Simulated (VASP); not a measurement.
Wanted: the native input for a VASP 6.6.1 run.

```
Task                   : single point
Functional             : LDA
Potentials or basis    : VASP PAW LDA potentials, release 64 (Zn, O)
Cutoff                 : 600 eV
k mesh                 : 11 × 11 × 6
Occupations            : fermi-dirac, width 0.02 eV
Spin                   : no spin polarisation
Dipole correction      : no
Further INCAR settings : ALGO = Normal; EDIFF = 1e-06; NBANDS = 26
```

The structure of ZnO lies in POSCAR:

```
ZnO
1.0
    3.2493987239      0.0162469936      0.0162469936
   -1.6106290527      2.8059383451      0.0059468124
    0.0260190000      0.0260190000      5.2038000000
Zn O
2 2
Direct
    0.3333333333      0.6666666667      0.0000000000
    0.6666666667      0.3333333333      0.5000000000
    0.3333333333      0.6666666667      0.3821000000
    0.6666666667      0.3333333333      0.8821000000
```

This cell differs from its parent crystal: equal xy, yz and zx shear strains of +1 %.

These files were run (other wordings do the same):

INCAR

```
ALGO = Normal ; EDIFF = 1E-6
ENCUT = 600 ; GGA_COMPAT = F
ISIF = 2 ; ISMEAR = -1
LASPH = T ; LCHARG = F
LREAL = F ; LWAVE = F
NBANDS = 26 ; NELM = 120
PREC = Accurate ; SIGMA = 0.02
```

KPOINTS

```
k-points
0
Gamma
  11 11 6
```

Potentials or basis: VASP PAW LDA potentials, release 64 (Zn, O).

The run is started by

```console
$ cat potpaw_LDA.64/Zn/POTCAR potpaw_LDA.64/O/POTCAR > POTCAR
$ mpirun -np 1 vasp_std > vasp.out
```

Results of the run:

The pressure is -6.2 GPa, the largest force is 0.122 eV/Å and the band gap on the k mesh is 0.73 eV.

Caveat: the cell differs from its parent crystal (equal xy, yz and zx shear strains of +1 %); the cell stands under tension.

Run time: 14 min on 1 thread of Intel Xeon 8259CL (shared host), peak memory 0.51 GiB.
